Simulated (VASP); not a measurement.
A run of VASP 6.6.1 is set up as follows.

File INCAR:

```
PREC = Accurate ; ENCUT = 500
EDIFF = 1E-6 ; ISMEAR = 0
SIGMA = 0.1 ; LREAL = False
LASPH = True ; NELM = 120
ALGO = Normal ; ISIF = 2
LWAVE = False ; LCHARG = False
GGA = PE ; NBANDS = 24
GGA_COMPAT = False
```

File KPOINTS:

```
Automatic mesh
0
Gamma
  6 6 6
```

Contents of POSCAR:

```
GaS3
1.0
    0.0000000000      3.2054078026      3.2054078026
    3.2054078026      0.0000000000      3.2054078026
    3.2054078026      3.2054078026      0.0000000000
Ga S
1 3
Direct
    0.0000000000      0.0000000000      0.0000000000
    0.5000000000      0.5000000000      0.5000000000
    0.7500000000      0.7500000000      0.7500000000
    0.2500000000      0.2500000000      0.2500000000
```

Potentials or basis: VASP PAW PBE potentials, release 64 (Ga_d, S).

Run with:

```sh
$ cat potpaw_PBE.64/Ga_d/POTCAR potpaw_PBE.64/S/POTCAR > POTCAR
$ mpirun -np 1 vasp_std > vasp.out
```

(1) Estimate the pressure.

(2) Estimate the band gap on the k mesh.

Results:

(1) 0.0 GPa.

(2) zero (an odd number of electrons rules out a gap without spin polarisation).

Caveat: an odd number of electrons without spin polarisation forces a metal; a magnetic or distorted state may lie lower.

Time and hardware: the PBE single point behind this (4 atoms in its input) needed 33 s on one MPI rank of Intel Xeon 8481C. The host was shared with other jobs.
